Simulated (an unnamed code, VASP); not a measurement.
# AlGa3N4 in VASP and in the unnamed code

```xyz
8
Lattice="4.6145 0.2879 0.2879 0.2879 4.6145 0.2879 0.2879 0.2879 4.6145" Properties=species:S:1:pos:R:3 pbc="T T T"
Al    0.0000    0.0000    0.0000
Ga    2.4512    2.4512    0.2879
Ga    2.4512    0.2879    2.4512
Ga    0.2879    2.4512    2.4512
N     3.7709    3.7709    1.5660
N     3.7709    1.5660    3.7709
N     1.5660    3.7709    3.7709
N     1.2726    1.2726    1.2726
```

Alike in both runs: task single point; functional LDA; k mesh 6 × 6 × 6; occupations gaussian, width 0.05 eV; no spin polarisation.

|  | VASP | unnamed code |
| --- | --- | --- |
| version | VASP 6.6.1 | unnamed code |
| potentials or method | VASP PAW LDA potentials, release 64 (Al, Ga_d, N_h) | scalar-relativistic, plane waves, PAW |
| plane-wave cutoff (eV) | 1330 | 520 |
| valence electrons in the cell | 62 | 62 |

|  | VASP | unnamed code | unnamed code less VASP |
| --- | --- | --- | --- |
| gap on the k mesh at the Fermi level (eV) | 0.66 | 0.67 | +0.005 |
| least direct gap on the mesh (eV) | 0.66 | 0.67 | +0.005 |
| pressure (GPa) | -10.9 | -11.5 | -0.66 |
| traceless stress, the component that is largest in VASP (GPa) | -15.70 | -15.46 | +0.232 |
| rms of the force components (eV/Å) | 0.104 | 0.128 | +0.0245 |

The unnamed code warns that its potentials were made for another functional, while VASP's fit it. LDA's correlation is that of Perdew and Zunger in VASP and of Perdew and Wang (1992) in the unnamed code. Atom by atom the forces differ by 0.030 eV/Å (rms over components).

Run times:

|  | VASP | unnamed code |
| --- | --- | --- |
| wall time | not given | 9.6 s |
| run on | 1 core | 2 threads |
| processor | Intel Xeon Platinum 8259CL (Skylake/Cascade Lake) | Arm Neoverse V2 |
| launch command | `mpirun -np 1 vasp_std > vasp.out` | `dft run input.yaml --threads 2 --pin off --max-ram 4096MiB --backend cpu --events-out ev --progress --plain --runs-dir out` |

Each run was timed once on a host shared with other jobs, which can slow it. A run may also have computed things that aren't shown. The unnamed code was a development build.
